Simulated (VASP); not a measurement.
Here is a VASP 6.6.1 calculation.

Contents of INCAR:

```
SYSTEM = SnO2
PREC = Accurate
ENCUT = 520
EDIFF = 1E-6
ISMEAR = 0
SIGMA = 0.02
LREAL = .FALSE.
LASPH = .TRUE.
NELM = 60
ALGO = Normal
ISIF = 2
LWAVE = .FALSE.
LCHARG = .FALSE.
LDIPOL = .TRUE.
IDIPOL = 3
DIPOL = 0.5 0.5 0.319
GGA = PE
NBANDS = 20
```

KPOINTS

```
regular mesh
0
G
  12 12 1
  0 0 0
```

The input POSCAR:

```
SnO2
1.0
    3.2274976514     -0.0000003466      0.0000000000
   -1.6137485255      2.7950951301      0.0000000000
    0.0000000000      0.0000000000     28.2289928800
Sn O
1 2
Direct
    0.3333333333      0.6666666667      0.3188211509
    0.6666666667      0.3333333333      0.3546601387
    0.0000000000      0.0000000000      0.2829821632
```

Potentials or basis: VASP PAW PBE potentials, release 64 (Sn_d, O).

Launch:

```bash
$ cat potpaw_PBE.64/Sn_d/POTCAR potpaw_PBE.64/O/POTCAR > POTCAR
$ mpirun -np 1 vasp_std > vasp.out
```

Problem. Predict the band gap on the k mesh.

Solution. 2.59 eV, indirect (least direct gap 3.15 eV).

Problem. What does it give for the largest force?

Solution. 0.050 eV/Å.

Forces in eV/Å, atoms in the order of the input:
```
Sn   0.000  0.000  0.000
O    0.000  0.000  0.050
O    0.000  0.000 -0.050
```

Caveat: spin-orbit coupling is left out, which moves the levels of the heavy elements.

Cost: the PBE single point behind this (3 atoms in its input) needed 2.5 min (wall time) on one MPI rank of Intel Xeon Platinum 8259CL (Skylake/Cascade Lake). The host was shared with other jobs.
